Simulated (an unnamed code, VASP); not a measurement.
## Two plane-wave programs on WS2

The input INCAR:

```
PREC = Accurate ; ENCUT = 520
EDIFF = 1E-7 ; ISMEAR = 0
SIGMA = 0.01 ; LREAL = False
LASPH = True ; NELM = 60
ALGO = Normal ; ISIF = 2
LWAVE = False ; LCHARG = True
LDIPOL = True ; IDIPOL = 3
DIPOL = 0.5 0.5 0.292 ; GGA = PE
LELF = True ; LVHAR = True
LVACPOTAV = True ; NBANDS = 20
```

The input KPOINTS:

```
regular mesh
0
Gamma
  9 9 1
```

POSCAR

```
WS2
1.0
    3.1803123180      0.0000000000      0.0000000000
   -1.5901561590      2.7542312593      0.0000000000
    0.0000000000      0.0000000000     30.8325707176
W S
1 2
Direct
    0.3333333333      0.6666666667      0.2918991116
    0.6666666667      0.3333333333      0.3424814092
    0.6666666667      0.3333333333      0.2413168140
```

Input for the unnamed code:

```yaml
crystal:
  lattice:
    - [3.180312318, 0.0, 0.0]
    - [-1.590156159, 2.7542312593, 0.0]
    - [0.0, 0.0, 30.8325707176]
  atoms:
    - { symbol: W, position: [0.3333333333, 0.6666666667, 0.2918991116] }
    - { symbol: S, position: [0.6666666667, 0.3333333333, 0.3424814092] }
    - { symbol: S, position: [0.6666666667, 0.3333333333, 0.241316814] }
  periodic: [true, true, false]
kpoints:
  mp_grid: { grid: [9, 9, 1] }
hamiltonian:
  xc: pbe
scf:
  occupations: { method: fixed }
output:
  optics:
    e_range: [0, 14]
    de: 0.05
    sigma: 0.1
    bands: { spectra_wanted_up_to: 14 }
```

Alike in both runs: task single point; functional PBE; k mesh 9 × 9 × 1; no spin polarisation.

|  | VASP | unnamed code |
| --- | --- | --- |
| version | VASP 6.6.1 | unnamed code |
| potentials or method | VASP PAW PBE potentials, release 64 (W_sv, S) | plane waves, PAW |
| plane-wave cutoff (eV) | 520 | 420 |
| occupations | gaussian, width 0.01 eV | fixed |
| valence electrons in the cell | 26 | 26 |

|  | VASP | unnamed code | unnamed code less VASP |
| --- | --- | --- | --- |
| gap on the k mesh at the Fermi level (eV) | 1.81 | 1.81 | -0.003 |

Neither program's run includes spin-orbit coupling.

Time and hardware:

|  | unnamed code | VASP |
| --- | --- | --- |
| wall time | 14 s | not given |
| run on | 4 threads | 1 core |
| processor | AMD EPYC 7R13 (Zen 3) | Intel Xeon Platinum 8488C (Sapphire Rapids) |
| launch command | `dft run input.yaml --threads 4 --pin off --max-ram 5529MiB --backend cpu --events-out ev --progress --plain --runs-dir out` | `mpirun -np 1 vasp_std > vasp.out` |

Each run was timed once on a shared host, so it is rough. A time includes anything else that the run computed. The unnamed code was a development build.
